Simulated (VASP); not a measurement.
# CdTe in VASP: notebook, part 2 of 2

VASP 6.6.1. The steps go on from the part before.

### 3 Single point, LDA

File INCAR:

```
SYSTEM = CdTe
PREC = Accurate
ENCUT = 520
EDIFF = 1E-7
ISMEAR = -1
SIGMA = 0.02
LREAL = .False.
LASPH = .True.
NELM = 100
ALGO = Normal
ISIF = 2
LWAVE = .False.
LCHARG = .True.
LDIPOL = .True.
IDIPOL = 3
DIPOL = 0.5 0.5 0.500
LELF = .True.
LVHAR = .True.
LVACPOTAV = .True.
NBANDS = 36
```

File KPOINTS:

```
Automatic mesh
0
Gamma
  7 5 1
  0 0 0
```

File POSCAR:

```
CdTe
1.0
    4.5307043190      0.0000000000      0.0000000000
    0.0000000000      6.4073834950      0.0000000000
    0.0000000000      0.0000000000     20.5307000000
Cd Te
3 3
Direct
    0.2500000000      0.0832999891      0.4147157937
    0.7500000000      0.6718274177      0.5000008525
    0.2500000000      0.0833118585      0.5852837906
    0.7500000000      0.8747078984      0.3805268507
    0.2500000000      0.4121348113      0.4999983696
    0.7500000000      0.8747180249      0.6194743428
```

Potentials or basis: VASP PAW LDA potentials, release 64 (Cd, Te).

On the command line:

```sh
> cat potpaw_LDA.64/Cd/POTCAR potpaw_LDA.64/Te/POTCAR > POTCAR
> mpirun -np 1 vasp_std > vasp.out
```

OUTCAR:

```text
SYSTEM = CdTe
   PREC = Accurate
   ENCUT = 520
   EDIFF = 1E-7
   ISMEAR = -1
   LREAL = .False.
   LASPH = .True.
   NELM = 100
   ISIF = 2

 ion  position               nearest neighbor table
   1  0.250  0.083  0.415-   4 2.72   4 2.72   5 2.74   3 3.50
   2  0.750  0.672  0.500-   4 2.78   6 2.78   5 2.81   5 2.81
   3  0.250  0.083  0.585-   6 2.72   6 2.72   5 2.74   1 3.50
   4  0.750  0.875  0.381-   1 2.72   1 2.72   2 2.78
   5  0.250  0.412  0.500-   3 2.74   1 2.74   2 2.81   2 2.81
   6  0.750  0.875  0.619-   3 2.72   3 2.72   2 2.78

  LATTYP: Found a simple orthorhombic cell.
 ALAT       =     4.5307043190
 B/A-ratio  =     1.4142135624
 C/A-ratio  =     4.5314588096

  Lattice vectors:

 A1 = (   4.5307043190,   0.0000000000,   0.0000000000)
 A2 = (   0.0000000000,   6.4073834950,   0.0000000000)
 A3 = (   0.0000000000,   0.0000000000,  20.5307000000)

Analysis of symmetry for initial positions (statically):
=====================================================================
 Subroutine PRICEL returns:
 Original cell was already a primitive cell.

 Routine SETGRP: Setting up the symmetry group for a
 simple orthorhombic supercell.

 Subroutine GETGRP returns: Found  2 space group operations
 (whereof  1 operations were pure point group operations)
 out of a pool of  8 trial point group operations.

The static configuration has the point symmetry C_1 .
 The point group associated with its full space group is C_1h.

Analysis of symmetry for dynamics (positions and initial velocities):
=====================================================================
 Subroutine PRICEL returns:
 Original cell was already a primitive cell.

 Routine SETGRP: Setting up the symmetry group for a
 simple orthorhombic supercell.

 Subroutine GETGRP returns: Found  2 space group operations
 (whereof  1 operations were pure point group operations)
 out of a pool of  8 trial point group operations.

The dynamic configuration has the point symmetry C_1 .
 The point group associated with its full space group is C_1h.

 Subroutine INISYM returns: Found  2 space group operations
 (whereof  1 operations are pure point group operations),
 and found     1 'primitive' translations
[... 119 lines left out ...]
   LEPSILON=     F    determine dielectric tensor
   LRPA    =     F    only Hartree local field effects (RPA)
 non-spin polarized calculation
  energy-cutoff  :      520.00
  volume of cell :      596.01
 maximum number of plane-waves:     16085
 NGX is ok and might be reduce to    36
   NGX = 17   NGY = 23   NGZ = 77

 dipolmoment           0.000000      0.000000     -0.000001 electrons x Angstroem

 number of electron      54.0000002 magnetization

 dipolmoment           0.000000      0.000000      0.000006 electrons x Angstroem

 Free energy of the ion-electron system (eV)
  ---------------------------------------------------
  ext. energy  EPLUGINS =         0.00000000
  ---------------------------------------------------
  free energy    TOTEN  =       -16.80196694 eV

  energy without entropy =      -16.80196694  energy(sigma->0) =      -16.80196694

 E-fermi :  -2.3958     XC(G=0):  -3.6139

 val. band max:       -2.8129686172   @ k =   0.0000   0.0000   0.0000
 cond. band min:      -1.3425586122   @ k =   0.0000   0.0000   0.0000
 fundamental gap:      1.4704100050
 Fermi energy:        -2.3957986822

 k-point     1 :       0.0000    0.0000    0.0000
  band No.  band energies     occupation
      1     -14.0149      2.00000
      2     -13.4557      2.00000
      3     -13.4244      2.00000
      4     -11.2140      2.00000
      5     -11.1900      2.00000
      6     -11.1547      2.00000
[... 457 lines left out ...]
     35       2.8572      0.00000
     36       3.1433      0.00000

------------------------ aborting loop because EDIFF is reached ----------------------------------------

  FORCE on cell =-STRESS in cart. coord.  units (eV):
  Direction    XX          YY          ZZ          XY          YZ          ZX
  --------------------------------------------------------------------------------------
  -------------------------------------------------------------------------------------
  Total       -0.8264365     -0.3427420      0.3132628      0.0000000     -0.0003439      0.0000000
  in kB       -2.2216205     -0.9213564      0.8421106      0.0000000     -0.0009244      0.0000000
  external PRESSURE =      -0.7669554 kB  Pullay stress =       0.0000000 kB

 VOLUME and BASIS-vectors are now :
 -----------------------------------------------------------------------------
  energy-cutoff  :      520.00
  volume of cell :      596.01
      direct lattice vectors                 reciprocal lattice vectors
     4.530704319  0.000000000  0.000000000     0.220716235  0.000000000  0.000000000
     0.000000000  6.407383495  0.000000000     0.000000000  0.156069947  0.000000000
     0.000000000  0.000000000 20.530700000     0.000000000  0.000000000  0.048707545

 POSITION                                       TOTAL-FORCE (eV/Angst)
 -----------------------------------------------------------------------------------
      1.13268      0.53373      8.51441         0.000000      0.015202     -0.008502
      3.39803      4.30466     10.26537         0.000000     -0.015015      0.000100
      1.13268      0.53381     12.01629         0.000000      0.015047      0.008564
      3.39803      5.60459      7.81248         0.000000     -0.023328     -0.059937
      1.13268      2.64071     10.26532         0.000000      0.031454     -0.000012
      3.39803      5.60465     12.71824         0.000000     -0.023360      0.059787
 -----------------------------------------------------------------------------------
    total drift:                                0.000000     -0.000181      0.000001

  FREE ENERGIE OF THE ION-ELECTRON SYSTEM (eV)
  ---------------------------------------------------
  free  energy   TOTEN  =       -16.8019669445 eV

  energy  without entropy=      -16.8019669445  energy(sigma->0) =      -16.80196694

 vacuum level on the upper side and lower side of the slab         2.580         2.580
```

stdout:

```text
POSCAR found type information on POSCAR CdTe
 POSCAR found :  2 types and       6 ions
 scaLAPACK will be used
 LDA part: xc-table for (Slater(with rela. corr.)+CA(PZ))
 , standard interpolation
 POSCAR, INCAR and KPOINTS ok, starting setup
 FFT: planning ... GRIDC
 FFT: planning ... GRID_SOFT
 FFT: planning ... GRID
 WAVECAR not read
 entering main loop
 -----------------------------------------------------------------------------
|                                                                             |
|           W    W    AA    RRRRR   N    N  II  N    N   GGGG   !!!           |
|           W    W   A  A   R    R  NN   N  II  NN   N  G    G  !!!           |
|           W    W  A    A  R    R  N N  N  II  N N  N  G       !!!           |
|           W WW W  AAAAAA  RRRRR   N  N N  II  N  N N  G  GGG   !            |
|           WW  WW  A    A  R   R   N   NN  II  N   NN  G    G                |
|           W    W  A    A  R    R  N    N  II  N    N   GGGG   !!!           |
|                                                                             |
|     Did not find any points to average over, which means that no vacuum     |
|     field-free region was found. Please increase the size of  your cell     |
|     in the dimension of the dipole correction to obtain accurate            |
|     workfunction values.                                                    |
|                                                                             |
 -----------------------------------------------------------------------------
```

It took 5.5 min on 1 thread of Intel Xeon 6975P-C (Granite Rapids), shared host; peak memory 0.53 GiB.

Results:

| Quantity | Value |
| --- | --- |
| Free energy | -16.8020 eV |
| Largest force | 0.064 eV/Å |
| Band gap on the k mesh | 1.47 eV |

Forces on the atoms (eV/Å):
```
Cd   0.000  0.015 -0.009
Cd   0.000 -0.015  0.000
Cd   0.000  0.015  0.009
Te   0.000 -0.023 -0.060
Te   0.000  0.031  0.000
Te   0.000 -0.023  0.060
```

Caveat: spin-orbit coupling is left out, which moves the levels of the heavy elements.

### 4 Single point, LDA

File INCAR:

```
PREC = Accurate
ENCUT = 520
EDIFF = 1E-6
ISMEAR = -1
SIGMA = 0.02
LREAL = False
LASPH = True
NELM = 80
ALGO = Normal
ISIF = 2
LWAVE = False
LCHARG = True
LDIPOL = True
IDIPOL = 3
DIPOL = 0.5 0.5 0.500
LELF = True
LVHAR = True
LVACPOTAV = True
NBANDS = 36
```

File KPOINTS:

```
regular mesh
0
Gamma
  7 5 1
```

POSCAR is that of step 3.

Potentials or basis: VASP PAW LDA potentials, release 64 (Cd, Te).

On the command line:

```sh
> cat potpaw_LDA.64/Cd/POTCAR potpaw_LDA.64/Te/POTCAR > POTCAR
> mpirun -np 1 vasp_std > vasp.out
```

OUTCAR:

```text
PREC = Accurate
   ENCUT = 520
   EDIFF = 1E-6
   ISMEAR = -1
   LREAL = False
   LASPH = True
   NELM = 80
   ISIF = 2

 ion  position               nearest neighbor table
   1  0.250  0.083  0.415-   4 2.72   4 2.72   5 2.74   3 3.50
   2  0.750  0.672  0.500-   4 2.78   6 2.78   5 2.81   5 2.81
   3  0.250  0.083  0.585-   6 2.72   6 2.72   5 2.74   1 3.50
   4  0.750  0.875  0.381-   1 2.72   1 2.72   2 2.78
   5  0.250  0.412  0.500-   3 2.74   1 2.74   2 2.81   2 2.81
   6  0.750  0.875  0.619-   3 2.72   3 2.72   2 2.78

  LATTYP: Found a simple orthorhombic cell.
 ALAT       =     4.5307043190
 B/A-ratio  =     1.4142135624
 C/A-ratio  =     4.5314588096

  Lattice vectors:

 A1 = (   4.5307043190,   0.0000000000,   0.0000000000)
 A2 = (   0.0000000000,   6.4073834950,   0.0000000000)
 A3 = (   0.0000000000,   0.0000000000,  20.5307000000)

Analysis of symmetry for initial positions (statically):
=====================================================================
 Subroutine PRICEL returns:
 Original cell was already a primitive cell.

 Routine SETGRP: Setting up the symmetry group for a
 simple orthorhombic supercell.

[... 173 lines left out ...]

 k-point     1 :       0.0000    0.0000    0.0000
  band No.  band energies     occupation
      1     -14.0149      2.00000
      2     -13.4557      2.00000
      3     -13.4244      2.00000
      4     -11.2140      2.00000
      5     -11.1900      2.00000
      6     -11.1548      2.00000
[... 457 lines left out ...]
     35       2.8571      0.00000
     36       3.1434      0.00000

------------------------ aborting loop because EDIFF is reached ----------------------------------------

  FORCE on cell =-STRESS in cart. coord.  units (eV):
  Direction    XX          YY          ZZ          XY          YZ          ZX
  --------------------------------------------------------------------------------------
  -------------------------------------------------------------------------------------
  Total       -0.8265739     -0.3428708      0.3130876      0.0000000     -0.0003441      0.0000000
  in kB       -2.2219898     -0.9217026      0.8416399      0.0000000     -0.0009251      0.0000000
  external PRESSURE =      -0.7673509 kB  Pullay stress =       0.0000000 kB

 VOLUME and BASIS-vectors are now :
 -----------------------------------------------------------------------------
  energy-cutoff  :      520.00
  volume of cell :      596.01
      direct lattice vectors                 reciprocal lattice vectors
     4.530704319  0.000000000  0.000000000     0.220716235  0.000000000  0.000000000
     0.000000000  6.407383495  0.000000000     0.000000000  0.156069947  0.000000000
     0.000000000  0.000000000 20.530700000     0.000000000  0.000000000  0.048707545

 POSITION                                       TOTAL-FORCE (eV/Angst)
 -----------------------------------------------------------------------------------
      1.13268      0.53373      8.51441         0.000000      0.015200     -0.008496
      3.39803      4.30466     10.26537         0.000000     -0.015020      0.000100
      1.13268      0.53381     12.01629         0.000000      0.015045      0.008558
      3.39803      5.60459      7.81248         0.000000     -0.023325     -0.059932
      1.13268      2.64071     10.26532         0.000000      0.031456     -0.000012
      3.39803      5.60465     12.71824         0.000000     -0.023357      0.059782
 -----------------------------------------------------------------------------------
    total drift:                                0.000000     -0.000187      0.000001

  FREE ENERGIE OF THE ION-ELECTRON SYSTEM (eV)
  ---------------------------------------------------
  free  energy   TOTEN  =       -16.8019660788 eV

  energy  without entropy=      -16.8019660788  energy(sigma->0) =      -16.80196608

 vacuum level on the upper side and lower side of the slab         2.580         2.580
```

Run time: 4.7 min. Hardware: 1 thread of Intel Xeon 6975P-C (Granite Rapids), shared host; peak memory 0.52 GiB.

Results:

```yaml
Free_energy: -16.8020 eV
Largest_force: 0.064 eV/Å
Band_gap_on_the_k_mesh: 1.47 eV
```

Forces on the atoms (eV/Å):
```
Cd   0.000  0.015 -0.008
Cd   0.000 -0.015  0.000
Cd   0.000  0.015  0.009
Te   0.000 -0.023 -0.060
Te   0.000  0.031  0.000
Te   0.000 -0.023  0.060
```

Caveat: spin-orbit coupling is left out, which moves the levels of the heavy elements.

### 5 Single point, LDA

File INCAR:

```
PREC     = Accurate       # precision mode
ENCUT    = 520            # plane-wave cutoff, eV
EDIFF    = 1E-6           # SCF threshold, eV
ISMEAR   = -1             # smearing method
SIGMA    = 0.02           # smearing width, eV
LREAL    = F              # projectors in reciprocal space
LASPH    = T              # aspherical terms in the spheres
NELM     = 60             # most SCF steps
ALGO     = Normal         # electronic algorithm
ISIF     = 2              # what is computed and relaxed
LWAVE    = F              # write WAVECAR
LCHARG   = F              # write CHGCAR
NBANDS   = 36             # bands
```

KPOINTS is that of step 4.

POSCAR is that of step 4.

On the command line:

```sh
> cat potpaw_LDA.64/Cd/POTCAR potpaw_LDA.64/Te/POTCAR > POTCAR
> mpirun -np 1 vasp_std > vasp.out
```

Wall time 5.2 min (1 thread of Intel Xeon 6975P-C (Granite Rapids), shared host); peak memory 0.56 GiB.

It converged, with:

```
Free energy            : -16.8020 eV
Largest force          : 0.064 eV/Å
Band gap on the k mesh : 1.47 eV
```

Forces in eV/Å, atoms in the order of the input:
```
Cd   0.000  0.015 -0.008
Cd   0.000 -0.015  0.000
Cd   0.000  0.015  0.009
Te   0.000 -0.023 -0.060
Te   0.000  0.031  0.000
Te   0.000 -0.023  0.060
```

Levels at points of the mesh, in eV from the valence-band top:
```csv
k point,band 23,band 24,band 25,band 26,band 27,band 28,band 29,band 30,band 31,band 32
"(0.00, 0.00, 0.00)",-1.61,-0.70,-0.66,-0.62,0.00,1.47,2.44,2.64,3.06,4.31
```

Caveat: spin-orbit coupling is left out, which moves the levels of the heavy elements.

### 6 Summary

| cell | dipole correction | gap on the mesh (eV) | largest force (eV/Å) |
| --- | --- | --- | --- |
| as given, atomic positions A | yes | 0.72 | 1.08 |
| as given, atomic positions B | yes | 1.47 | 0.06 |
| as given, atomic positions B | no | 1.47 | 0.06 |

Alike in all rows: task single point; level LDA; potentials or basis VASP PAW LDA potentials, release 64 (Cd, Te); no spin polarisation; k mesh 7 × 5 × 1; cutoff (eV) 520; smearing fermi-dirac 0.02 eV.

Caveats: spin-orbit coupling is left out, which moves the levels of the heavy elements.

Total energies depend on the potentials used, so only differences within one code and one set of settings carry meaning.
